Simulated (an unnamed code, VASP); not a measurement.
One calculation of BiTe, two programs

```
CELL_PARAMETERS angstrom
5.52293 0.00000 0.00000
-2.76147 4.78300 0.00000
0.00000 0.00000 6.46112
ATOMIC_POSITIONS crystal
Bi 0.33333 0.66667 0.25000
Bi 0.66667 0.33333 0.75000
Te 0.33333 0.66667 0.75000
Te 0.66667 0.33333 0.25000
```

Change from the starting cell: species swapped into the CdTe type (P6_3mc, No. 186).

Alike in both runs: functional PBE; k mesh 6 × 6 × 4; occupations gaussian, width 0.1 eV; no spin polarisation.

The unnamed code relaxed the structure, and its values are those at the end. VASP's run is a single point on that final structure, the one shown.

|  | VASP | unnamed code |
| --- | --- | --- |
| version | VASP 6.6.1 | unnamed code |
| potentials or method | VASP PAW PBE potentials, release 64 (Bi_d, Te) | scalar-relativistic, plane waves, PAW |
| plane-wave cutoff (eV) | 520 | 420 |
| valence electrons in the cell | 42 | 62 |

```csv
,VASP,unnamed code,unnamed code less VASP
gap on the k mesh at the Fermi level (eV),none,none,-
pressure (GPa),-0.2,-0.2,+0.04
```

A gap of «none» marks a metal or a gap that the smearing closes. VASP's potentials hold 42 valence electrons a cell and the unnamed code's 62, so a difference there can come from the potentials and not from the codes.

Spin-orbit coupling is off throughout.

Run times:

- unnamed code: 24 s of wall time on 1 thread of an Intel Xeon Platinum 8488C (Sapphire Rapids), started by `dft run input.yaml --threads 1 --pin off --max-ram 2560MiB --backend cpu --events-out ev --progress --plain --runs-dir out`.

Each time is that of a single run on a shared host, so it is rough. The unnamed code's time covers its whole relaxation, of 5 steps. The unnamed code was a development build.
